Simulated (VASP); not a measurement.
# MnS (F-43m) in VASP: single point with LDA

Aim: the single point of MnS with LDA.

Everything below comes from runs of VASP 6.6.1. Logs are shortened: lines on timing, memory, paths and dates and some standing lists are left out, and cuts for length are marked.

## (1) The cell of the first run

The structure is cubic, space group F-43m (No. 216). Conventional cell: a = 5.600 Å, b = 5.600 Å, c = 5.600 Å, α = 90.00°, β = 90.00°, γ = 90.00°. Mn (site symmetry -43m) has 4 S at 2.42 Å within 3.2 Å. Within 3.2 Å of S (site symmetry -43m) lie 4 Mn at 2.42 Å.

## (2) Single point, LDA, non-collinear spin, typed start, spin-orbit coupling

INCAR reads:

```
PREC = Accurate
ENCUT = 500
EDIFF = 1E-6
ISMEAR = 1
SIGMA = 0.1
LREAL = F
LASPH = T
NELM = 200
ALGO = Normal
ISIF = 2
LWAVE = F
LCHARG = F
MAGMOM = 0 0 4 0 0 0
LORBIT = 11
LSORBIT = T
GGA_COMPAT = F
LORBMOM = T
LMAXMIX = 4
GGA = CA
NBANDS = 31
```

KPOINTS reads:

```
Automatic mesh
0
Gamma
  4 4 4
```

POSCAR reads:

```
MnS
1.0
    0.0000000000      2.8000000000      2.8000000000
    2.8000000000      0.0000000000      2.8000000000
    2.8000000000      2.8000000000      0.0000000000
Mn S
1 1
Direct
    0.0000000000      0.0000000000      0.0000000000
    0.2500000000      0.2500000000      0.2500000000
```

Potentials or basis: VASP PAW LDA potentials, release 64 (Mn_pv, S).

Launch:

```
cat potpaw_LDA.64/Mn_pv/POTCAR potpaw_LDA.64/S/POTCAR > POTCAR
mpirun -np 1 vasp_ncl > vasp.out
```

OUTCAR:

```text
PREC = Accurate
   ENCUT = 500
   EDIFF = 1E-6
   ISMEAR = 1
   LREAL = F
   LASPH = T
   NELM = 200
   ISIF = 2
   LORBIT = 11
   LSORBIT = T
   GGA = CA

 ion  position               nearest neighbor table
   1  0.000  0.000  0.000-   2 2.42   2 2.42   2 2.42   2 2.42
   2  0.250  0.250  0.250-   1 2.42   1 2.42   1 2.42   1 2.42

  LATTYP: Found a face centered cubic cell.
 ALAT       =     5.6000000000

  Lattice vectors:

 A1 = (   0.0000000000,   2.8000000000,   2.8000000000)
 A2 = (   2.8000000000,   0.0000000000,   2.8000000000)
 A3 = (   2.8000000000,   2.8000000000,   0.0000000000)

Analysis of symmetry for initial positions (statically):
=====================================================================
 Subroutine PRICEL returns:
 Original cell was already a primitive cell.

 Routine SETGRP: Setting up the symmetry group for a
 face centered cubic supercell.

 Subroutine GETGRP returns: Found 24 space group operations
 (whereof 24 operations were pure point group operations)
 out of a pool of 48 trial point group operations.

The static configuration has the point symmetry T_d .

Analysis of symmetry for dynamics (positions and initial velocities):
=====================================================================
 Subroutine PRICEL returns:
 Original cell was already a primitive cell.

 Routine SETGRP: Setting up the symmetry group for a
 face centered cubic supercell.

 Subroutine GETGRP returns: Found 24 space group operations
 (whereof 24 operations were pure point group operations)
 out of a pool of 48 trial point group operations.

The dynamic configuration has the point symmetry T_d .

Analysis of structural, dynamic, and magnetic symmetry:
=====================================================================
 Subroutine PRICEL returns:
 Original cell was already a primitive cell.

 Routine SETGRP: Setting up the symmetry group for a
 face centered cubic supercell.

 Subroutine GETGRP returns: Found  4 space group operations
 (whereof  4 operations were pure point group operations)
 out of a pool of 48 trial point group operations.

The overall configuration has the point symmetry S_4 .

 Subroutine INISYM returns: Found  4 space group operations
 (whereof  4 operations are pure point group operations),
 and found     1 'primitive' translations

----------------------------------------------------------------------------------------

                                     Primitive cell

  volume of cell :      43.9040

  direct lattice vectors                    reciprocal lattice vectors
     0.000000000  2.800000000  2.800000000    -0.178571429  0.178571429  0.178571429
     2.800000000  0.000000000  2.800000000     0.178571429 -0.178571429  0.178571429
     2.800000000  2.800000000  0.000000000     0.178571429  0.178571429 -0.178571429

  length of vectors
     3.959797975  3.959797975  3.959797975     0.309294787  0.309294787  0.309294787

  position of ions in fractional coordinates (direct lattice)
     0.000000000  0.000000000  0.000000000
     0.250000000  0.250000000  0.250000000

  ion indices of the primitive-cell ions
   primitive index   ion index
                 1           1
                 2           2

----------------------------------------------------------------------------------------

 KPOINTS: Automatic mesh

Automatic generation of k-mesh.
 Grid dimensions read from file:
 generate k-points for:    4    4    4

 Generating k-lattice:

  Cartesian coordinates                     Fractional coordinates (reciprocal lattice)
    -0.044642857  0.044642857  0.044642857     0.250000000  0.000000000  0.000000000
     0.044642857 -0.044642857  0.044642857     0.000000000  0.250000000  0.000000000
[... 91 lines left out ...]
 number of electron      18.9999987 magnetization       0.0000000      0.0000000      4.7198810

 number of electron      18.9999987 magnetization      -0.0000000     -0.0000000      4.7309107

 number of electron      18.9999987 magnetization       0.0000000     -0.0000000      4.7298522

 Free energy of the ion-electron system (eV)
  ---------------------------------------------------
  ext. energy  EPLUGINS =         0.00000000
  ---------------------------------------------------
  free energy    TOTEN  =       -14.83387164 eV

  energy without entropy =      -14.83308406  energy(sigma->0) =      -14.83360912

 E-fermi :   4.1339     XC(G=0):  -9.7304

 val. band max:        4.1206682163   @ k =  -0.2500   0.0000   0.0000
 cond. band min:       4.2143428280   @ k =   0.0000   0.5000   0.2500
 fundamental gap:      0.0936746117
 Fermi energy:         4.1338512290

 k-point     1 :       0.0000    0.0000    0.0000
  band No.  band energies     occupation
      1     -46.3489      1.00000
      2     -45.9457      1.00000
      3     -45.4336      1.00000
      4     -42.1101      1.00000
      5     -41.7118      1.00000
      6     -41.3732      1.00000
[... 669 lines left out ...]
     30      11.3049      0.00000
     31      11.7719      0.00000

------------------------ aborting loop because EDIFF is reached ----------------------------------------

  FORCE on cell =-STRESS in cart. coord.  units (eV):
  Direction    XX          YY          ZZ          XY          YZ          ZX
  --------------------------------------------------------------------------------------
  -------------------------------------------------------------------------------------
  Total       -1.7040460     -1.7040460     -1.7058841     -0.0000000      0.0000000      0.0000000
  in kB      -62.1853116    -62.1853116    -62.2523877     -0.0000006      0.0000000      0.0000000
  external PRESSURE =     -62.2076703 kB  Pullay stress =       0.0000000 kB

 VOLUME and BASIS-vectors are now :
 -----------------------------------------------------------------------------
  energy-cutoff  :      500.00
  volume of cell :       43.90
      direct lattice vectors                 reciprocal lattice vectors
     0.000000000  2.800000000  2.800000000    -0.178571429  0.178571429  0.178571429
     2.800000000  0.000000000  2.800000000     0.178571429 -0.178571429  0.178571429
     2.800000000  2.800000000  0.000000000     0.178571429  0.178571429 -0.178571429

 POSITION                                       TOTAL-FORCE (eV/Angst)
 -----------------------------------------------------------------------------------
      0.00000      0.00000      0.00000        -0.000000     -0.000000     -0.000000
      1.40000      1.40000      1.40000         0.000000      0.000000      0.000000
 -----------------------------------------------------------------------------------
    total drift:                                0.000000      0.000000      0.000000

  FREE ENERGIE OF THE ION-ELECTRON SYSTEM (eV)
  ---------------------------------------------------
  free  energy   TOTEN  =       -14.8338716446 eV

  energy  without entropy=      -14.8330840587  energy(sigma->0) =      -14.83360912

 orbital moment (x)

 # of ion     p       d       tot
 ----------------------------------------
  1        -0.000  -0.000  -0.000
  2         0.000   0.000   0.000
 ----------------------------------------
           -0.000  -0.000  -0.000

 orbital moment (y)

 # of ion     p       d       tot
 ----------------------------------------
  1         0.000   0.000   0.000
  2        -0.000   0.000  -0.000
 ----------------------------------------
            0.000   0.000   0.000

 orbital moment (z)

 # of ion     p       d       tot
 ----------------------------------------
  1        -0.001   0.010   0.009
  2        -0.000   0.000  -0.000
 ----------------------------------------
           -0.001   0.010   0.009

 Spin-Orbit-Coupling matrix elements

 Ion:    1  E_soc:     -0.0292217
 l=   1
     0.0000000    -0.0037374    -0.0037523
    -0.0037374     0.0000000    -0.0037374
    -0.0037523    -0.0037374     0.0000000
 l=   2
     0.0000000    -0.0002564     0.0000000    -0.0002564    -0.0002649
    -0.0002564     0.0000000    -0.0009422    -0.0000872    -0.0003171
     0.0000000    -0.0009422     0.0000000    -0.0009422     0.0000000
    -0.0002564    -0.0000872    -0.0009422     0.0000000    -0.0003171
    -0.0002649    -0.0003171     0.0000000    -0.0003171     0.0000000
 l=   3
     0.0000000     0.0000000     0.0000000     0.0000000     0.0000000     0.0000000     0.0000000
     0.0000000     0.0000000     0.0000000     0.0000000     0.0000000     0.0000000     0.0000000
     0.0000000     0.0000000     0.0000000     0.0000000     0.0000000     0.0000000     0.0000000
     0.0000000     0.0000000     0.0000000     0.0000000     0.0000000     0.0000000     0.0000000
     0.0000000     0.0000000     0.0000000     0.0000000     0.0000000     0.0000000     0.0000000
     0.0000000     0.0000000     0.0000000     0.0000000     0.0000000     0.0000000     0.0000000
     0.0000000     0.0000000     0.0000000     0.0000000     0.0000000     0.0000000     0.0000000

 Ion:    2  E_soc:     -0.0018640
 l=   1
     0.0000000    -0.0002925    -0.0003469
    -0.0002925     0.0000000    -0.0002925
    -0.0003469    -0.0002925     0.0000000
 l=   2
     0.0000000     0.0000000     0.0000000     0.0000000     0.0000000
     0.0000000     0.0000000     0.0000000     0.0000000     0.0000000
     0.0000000     0.0000000     0.0000000     0.0000000     0.0000000
     0.0000000     0.0000000     0.0000000     0.0000000     0.0000000
     0.0000000     0.0000000     0.0000000     0.0000000     0.0000000
 l=   3
     0.0000000     0.0000000     0.0000000     0.0000000     0.0000000     0.0000000     0.0000000
     0.0000000     0.0000000     0.0000000     0.0000000     0.0000000     0.0000000     0.0000000
     0.0000000     0.0000000     0.0000000     0.0000000     0.0000000     0.0000000     0.0000000
     0.0000000     0.0000000     0.0000000     0.0000000     0.0000000     0.0000000     0.0000000
     0.0000000     0.0000000     0.0000000     0.0000000     0.0000000     0.0000000     0.0000000
     0.0000000     0.0000000     0.0000000     0.0000000     0.0000000     0.0000000     0.0000000
     0.0000000     0.0000000     0.0000000     0.0000000     0.0000000     0.0000000     0.0000000

 total charge

# of ion       s       p       d       tot
------------------------------------------
    1        0.265   6.211   4.931  11.407
    2        1.315   2.409   0.000   3.724
--------------------------------------------------
tot          1.579   8.620   4.931  15.131

 magnetization (x)

# of ion       s       p       d       tot
------------------------------------------
    1        0.000   0.000   0.000   0.000
    2        0.000   0.000   0.000   0.000
--------------------------------------------------
tot          0.000   0.000   0.000   0.000

 magnetization (y)

# of ion       s       p       d       tot
------------------------------------------
    1        0.000   0.000   0.000   0.000
    2        0.000   0.000   0.000   0.000
--------------------------------------------------
tot          0.000   0.000   0.000   0.000

 magnetization (z)

# of ion       s       p       d       tot
------------------------------------------
    1        0.041   0.057   4.065   4.164
    2        0.009   0.082   0.000   0.091
--------------------------------------------------
tot          0.050   0.139   4.065   4.255
```

Run time: 92 s. Hardware: 1 thread of Intel Xeon 8481C, shared host; peak memory 0.24 GiB.

What came out:

```
Free energy                                           : -14.8339 eV
Pressure                                              : -6.2 GPa
Net moment                                            : 4.73 μB per cell
Valence electrons inside the program's atomic spheres : Mn 11.41; S 3.72
```

Moments on the atoms (μB; x, y, z):
```
Mn  0.00 0.00 4.16
S   0.00 0.00 0.09
```

Caveat: the k points lie up to 0.49 Å⁻¹ apart; a cell with one magnetic atom can't hold antiferromagnetic order, which such compounds often take.
